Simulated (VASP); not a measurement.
# Zn3H2S3 in VASP: single point with PBEsol

Aim: the single point of Zn3H2S3 with PBEsol.

Everything below comes from runs of VASP 6.6.1. Logs are shortened: lines on timing, memory, paths and dates and some standing lists are left out, and cuts for length are marked.

## Step 1: The cell of the first run

The cell holds a wire or tube with vacuum around it, 8 atoms: a = 19.600 Å, b = 9.300 Å, c = 3.834 Å, α = 90.00°, β = 90.00°, γ = 90.00°.

## Step 2: Single point, PBEsol

Contents of INCAR:

```
PREC = Accurate ; ENCUT = 400
EDIFF = 1E-6 ; ISMEAR = 0
SIGMA = 0.05 ; LREAL = F
LASPH = T ; NELM = 120
ALGO = Normal ; ISIF = 2
LWAVE = F ; LCHARG = F
GGA = PS ; NBANDS = 38
GGA_COMPAT = F
```

Contents of KPOINTS:

```
regular mesh
0
Gamma
  1 1 14
```

Contents of POSCAR:

```
Zn3H2S3
1.0
   19.6000000000      0.0000000000      0.0000000000
    0.0000000000      9.3000000000      0.0000000000
    0.0000000000      0.0000000000      3.8342060355
Zn S H
3 3 2
Direct
    0.3537193975      0.4998827678      0.0000000000
    0.5231336745      0.4998827678      0.5000000000
    0.6925479515      0.4998827678      1.0000000000
    0.2972479718      0.5001172322      0.5000000000
    0.4666622488      0.5001172322      0.0000000000
    0.6360765259      0.5001172322      0.5000000000
    0.7716295458      0.5000469377      1.0000000000
    0.2283704542      0.4999742455      0.5000000000
```

Potentials or basis: VASP PAW PBE potentials, release 64 (Zn, S, H).

Launch:

```sh
cat potpaw_PBE.64/Zn/POTCAR potpaw_PBE.64/S/POTCAR potpaw_PBE.64/H/POTCAR > POTCAR
mpirun -np 1 vasp_std > vasp.out
```

OUTCAR:

```text
PREC = Accurate
   ENCUT = 400
   EDIFF = 1E-6
   ISMEAR = 0
   LREAL = F
   LASPH = T
   NELM = 120
   ISIF = 2
   GGA = PS

 ion  position               nearest neighbor table
   1  0.354  0.500  0.000-   5 2.21   4 2.21   4 2.21
   2  0.523  0.500  0.500-   5 2.21   5 2.21   6 2.21
   3  0.693  0.500  0.000-   7 1.55   6 2.21   6 2.21
   4  0.297  0.500  0.500-   8 1.35   1 2.21   1 2.21
   5  0.467  0.500  0.000-   1 2.21   2 2.21   2 2.21
   6  0.636  0.500  0.500-   3 2.21   3 2.21   2 2.21
   7  0.772  0.500  0.000-   3 1.55
   8  0.228  0.500  0.500-   4 1.35

  LATTYP: Found a simple orthorhombic cell.
 ALAT       =     3.8342060355
 B/A-ratio  =     2.4255347558
 C/A-ratio  =     5.1118797004

  Lattice vectors:

 A1 = (   0.0000000000,   0.0000000000,  -3.8342060355)
 A2 = (   0.0000000000,   9.3000000000,   0.0000000000)
 A3 = (  19.6000000000,   0.0000000000,   0.0000000000)

Analysis of symmetry for initial positions (statically):
=====================================================================
 Subroutine PRICEL returns:
 Original cell was already a primitive cell.

 Routine SETGRP: Setting up the symmetry group for a
 simple orthorhombic supercell.

 Subroutine GETGRP returns: Found  2 space group operations
 (whereof  2 operations were pure point group operations)
 out of a pool of  8 trial point group operations.

The static configuration has the point symmetry C_1h.

Analysis of symmetry for dynamics (positions and initial velocities):
=====================================================================
 Subroutine PRICEL returns:
 Original cell was already a primitive cell.

 Routine SETGRP: Setting up the symmetry group for a
 simple orthorhombic supercell.

 Subroutine GETGRP returns: Found  2 space group operations
 (whereof  2 operations were pure point group operations)
 out of a pool of  8 trial point group operations.

The dynamic configuration has the point symmetry C_1h.

 Subroutine INISYM returns: Found  2 space group operations
 (whereof  2 operations are pure point group operations),
 and found     1 'primitive' translations

----------------------------------------------------------------------------------------

                                     Primitive cell

  volume of cell :     698.8991

  direct lattice vectors                    reciprocal lattice vectors
    19.600000000  0.000000000  0.000000000     0.051020408  0.000000000  0.000000000
     0.000000000  9.300000000  0.000000000     0.000000000  0.107526882  0.000000000
     0.000000000  0.000000000  3.834206035     0.000000000  0.000000000  0.260810189

  length of vectors
    19.600000000  9.300000000  3.834206035     0.051020408  0.107526882  0.260810189

  position of ions in fractional coordinates (direct lattice)
     0.353719398  0.499882768  0.000000000
     0.523133675  0.499882768  0.500000000
     0.692547952  0.499882768  0.000000000
     0.297247972  0.500117232  0.500000000
     0.466662249  0.500117232  0.000000000
     0.636076526  0.500117232  0.500000000
     0.771629546  0.500046938  0.000000000
     0.228370454  0.499974245  0.500000000

  ion indices of the primitive-cell ions
   primitive index   ion index
                 1           1
                 2           2
                 3           3
                 4           4
                 5           5
                 6           6
                 7           7
                 8           8

----------------------------------------------------------------------------------------

 KPOINTS: regular mesh

Automatic generation of k-mesh.
 Grid dimensions read from file:
 generate k-points for:    1    1   14

 Generating k-lattice:

  Cartesian coordinates                     Fractional coordinates (reciprocal lattice)
     0.051020408  0.000000000  0.000000000     1.000000000  0.000000000  0.000000000
     0.000000000  0.107526882  0.000000000     0.000000000  1.000000000  0.000000000
     0.000000000  0.000000000  0.018629299     0.000000000  0.000000000  0.071428571

  Length of vectors
     0.051020408  0.107526882  0.018629299

  Shift w.r.t. Gamma in fractional coordinates (k-lattice)
     0.000000000  0.000000000  0.000000000

 Subroutine IBZKPT returns following result:
 ===========================================

 Found      8 irreducible k-points:

 Following reciprocal coordinates:
            Coordinates               Weight
  0.000000  0.000000  0.000000      1.000000
  0.000000  0.000000  0.071429      2.000000
  0.000000  0.000000  0.142857      2.000000
  0.000000  0.000000  0.214286      2.000000
  0.000000  0.000000  0.285714      2.000000
  0.000000  0.000000  0.357143      2.000000
  0.000000  0.000000  0.428571      2.000000
  0.000000  0.000000  0.500000      1.000000
   k-points           NKPTS =      8   k-points in BZ     NKDIM =      8   number of bands    NBANDS=     38
   number of dos      NEDOS =    301   number of ions     NIONS =      8
   total plane-waves  NPLWV = 229376
   dimension x,y,z NGX =   128 NGY =   64 NGZ =   28
   dimension x,y,z NGXF=   256 NGYF=  128 NGZF=   56
   ions per type =               3   3   2
   NGX,Y,Z   is equivalent  to a cutoff of  10.86, 11.44, 12.14 a.u.
   NGXF,Y,Z  is equivalent  to a cutoff of  21.71, 22.88, 24.28 a.u.
 SYSTEM =  unknown system
   PREC   = accura    normal or accurate (medium, high low for compatibility)
   ISTART =      0    job   : 0-new  1-cont  2-samecut
   ICHARG =      2    charge: 1-file 2-atom 10-const
   ISPIN  =      1    spin polarized calculation?
   LNONCOLLINEAR =      F non collinear calculations
   LSORBIT =      F    spin-orbit coupling
   LASPH  =      T    aspherical Exc in radial PAW
   ENCUT  =  400.0 eV  29.40 Ry    5.42 a.u.  31.96 15.17  6.25*2*pi/ulx,y,z
   NELM   =    120;   NELMIN=  2; NELMDL= -5     # of ELM steps
   EDIFF  = 0.1E-05   stopping-criterion for ELM
   LREAL  =      F    real-space projection
   EDIFFG = 0.1E-04   stopping-criterion for IOM
   NSW    =      0    number of steps for IOM
   IBRION =     -1    ionic relax: 0-MD 1-quasi-New 2-CG
   NFREE  =      0    steps in history (QN), initial steepest desc. (CG)
   ISIF   =      2    stress and relaxation
   ISYM   =      2    0-nonsym 1-usesym 2-fastsym
   POTIM  = 0.5000    time-step for ionic-motion
   TEBEG  =    0.0;   TEEND  =   0.0 temperature during run
   PSTRESS=    0.0 pullay stress
   NELECT =      56.0000    total number of electrons
   NUPDOWN=      -1.0000    fix difference up-down
   EMIN   =  10.00;   EMAX   =-10.00  energy-range for DOS
   EFERMI =   0.00;   METHOD = LEGACY
   ISMEAR =     0;   SIGMA  =   0.05  broadening in eV -4-tet -1-fermi 0-gaus
   EFERMI_NEDOS =   21; number of points for ismear=-14 and -15
   IALGO  =     38    algorithm
   IMIX   =      4    mixing-type and parameters
     AMIX     =   0.40;   BMIX     =  1.00
     AMIX_MAG =   1.60;   BMIX_MAG =  1.00
  volume/ion in A,a.u.               =      87.36       589.55
  Fermi-wavevector in a.u.,A,eV,Ry     =   0.705775  1.333721  6.777304  0.498118
  Thomas-Fermi vector in A             =   1.791377
   LORBIT       =      0    0 simple, 1 ext, 2 COOP (PROOUT), +10 PAW based schemes
   GGA     = PS    functional components
   LHFCALC =     F    Hartree Fock is set to
   AEXX    =    0.0000 exact exchange contribution
   IVDW    =     0    specifies the selected vdW correction
   LEPSILON=     F    determine dielectric tensor
   LRPA    =     F    only Hartree local field effects (RPA)
 non-spin polarized calculation
 Gauss-broadening in eV      SIGMA  =   0.05
  energy-cutoff  :      400.00
  volume of cell :      698.90
 maximum number of plane-waves:     12713
 NGX is ok and might be reduce to   126

 number of electron      56.0000014 magnetization

 Free energy of the ion-electron system (eV)
  ---------------------------------------------------
  ext. energy  EPLUGINS =         0.00000000
  ---------------------------------------------------
  free energy    TOTEN  =       -25.86725357 eV

  energy without entropy =      -25.86725357  energy(sigma->0) =      -25.86725357

 E-fermi :  -3.5183     XC(G=0):  -2.6882

 val. band max:       -3.7883272458   @ k =   0.0000   0.0000   0.1429
 cond. band min:      -2.2902942352   @ k =   0.0000   0.0000   0.0000
 fundamental gap:      1.4980330106
 Fermi energy:        -3.5182661090

 k-point     1 :       0.0000    0.0000    0.0000
  band No.  band energies     occupation
      1     -18.8472      2.00000
      2     -17.0047      2.00000
      3     -15.6091      2.00000
      4     -12.6163      2.00000
      5     -12.2337      2.00000
      6     -11.8375      2.00000
[... 30 lines left out ...]
     37       1.2795      0.00000
     38       1.4308      0.00000

 k-point     2 :       0.0000    0.0000    0.0714
  band No.  band energies     occupation
      1     -18.8318      2.00000
      2     -16.9872      2.00000
      3     -15.5929      2.00000
      4     -12.5955      2.00000
      5     -12.2305      2.00000
      6     -11.8335      2.00000
[... 30 lines left out ...]
     37       1.3125      0.00000
     38       1.4956      0.00000

 k-point     3 :       0.0000    0.0000    0.1429
  band No.  band energies     occupation
      1     -18.7884      2.00000
      2     -16.9373      2.00000
      3     -15.5470      2.00000
      4     -12.5354      2.00000
      5     -12.2191      2.00000
      6     -11.8236      2.00000
[... 30 lines left out ...]
     37       1.4101      0.00000
[... 125 lines left out ...]
 k-point     7 :       0.0000    0.0000    0.4286
  band No.  band energies     occupation
      1     -18.5321      2.00000
      2     -16.6377      2.00000
      3     -15.2751      2.00000
      4     -12.1550      2.00000
      5     -12.0043      2.00000
      6     -11.8197      2.00000
[... 30 lines left out ...]
     37       2.3489      0.00000
     38       2.6899      0.00000

 k-point     8 :       0.0000    0.0000    0.5000
  band No.  band energies     occupation
      1     -18.5143      2.00000
      2     -16.6165      2.00000
      3     -15.2562      2.00000
      4     -12.1282      2.00000
      5     -11.9721      2.00000
      6     -11.8250      2.00000
[... 30 lines left out ...]
     37       2.4566      0.00000
     38       2.7663      0.00000

------------------------ aborting loop because EDIFF is reached ----------------------------------------

  FORCE on cell =-STRESS in cart. coord.  units (eV):
  Direction    XX          YY          ZZ          XY          YZ          ZX
  --------------------------------------------------------------------------------------
  -------------------------------------------------------------------------------------
  Total       -1.3350872     -0.2075719      2.9910562     -0.0046894      0.0000000      0.0000000
  in kB       -3.0605941     -0.4758442      6.8567875     -0.0107501      0.0000000      0.0000000
  external PRESSURE =       1.1067831 kB  Pullay stress =       0.0000000 kB

 VOLUME and BASIS-vectors are now :
 -----------------------------------------------------------------------------
  energy-cutoff  :      400.00
  volume of cell :      698.90
      direct lattice vectors                 reciprocal lattice vectors
    19.600000000  0.000000000  0.000000000     0.051020408  0.000000000  0.000000000
     0.000000000  9.300000000  0.000000000     0.000000000  0.107526882  0.000000000
     0.000000000  0.000000000  3.834206035     0.000000000  0.000000000  0.260810189

 POSITION                                       TOTAL-FORCE (eV/Angst)
 -----------------------------------------------------------------------------------
      6.93290      4.64891      0.00000         0.644202      0.000157      0.000000
     10.25342      4.64891      1.91710         0.907182      0.001130      0.000000
     13.57394      4.64891      0.00000         0.781416      0.002179      0.000000
      5.82606      4.65109      1.91710        -0.021630      0.002398      0.000000
      9.14658      4.65109      0.00000        -1.029906     -0.000816      0.000000
     12.46710      4.65109      1.91710        -1.112148     -0.001454      0.000000
     15.12394      4.65044      0.00000        -0.092453     -0.001810      0.000000
      4.47606      4.64976      1.91710        -0.076663     -0.001784      0.000000
 -----------------------------------------------------------------------------------
    total drift:                               -0.000209      0.000565      0.000003

  FREE ENERGIE OF THE ION-ELECTRON SYSTEM (eV)
  ---------------------------------------------------
  free  energy   TOTEN  =       -25.8672535740 eV

  energy  without entropy=      -25.8672535740  energy(sigma->0) =      -25.86725357
```

Run time: 5.2 min. Hardware: 1 thread of Intel Xeon 8481C, shared host; peak memory 0.58 GiB.

Results:

```yaml
Free_energy: -25.8673 eV
Largest_force: 1.112 eV/Å
Band_gap_on_the_k_mesh: 1.50 eV (least direct gap 1.60 eV)
```

Forces on the atoms (eV/Å):
```
Zn   0.644  0.000  0.000
Zn   0.907  0.001  0.000
Zn   0.781  0.002  0.000
S   -0.022  0.002  0.000
S   -1.030 -0.001  0.000
S   -1.112 -0.001  0.000
H   -0.092 -0.002  0.000
H   -0.077 -0.002  0.000
```

Caveat: the PAW data sets were made with another functional, which shifts forces and pressure a little.
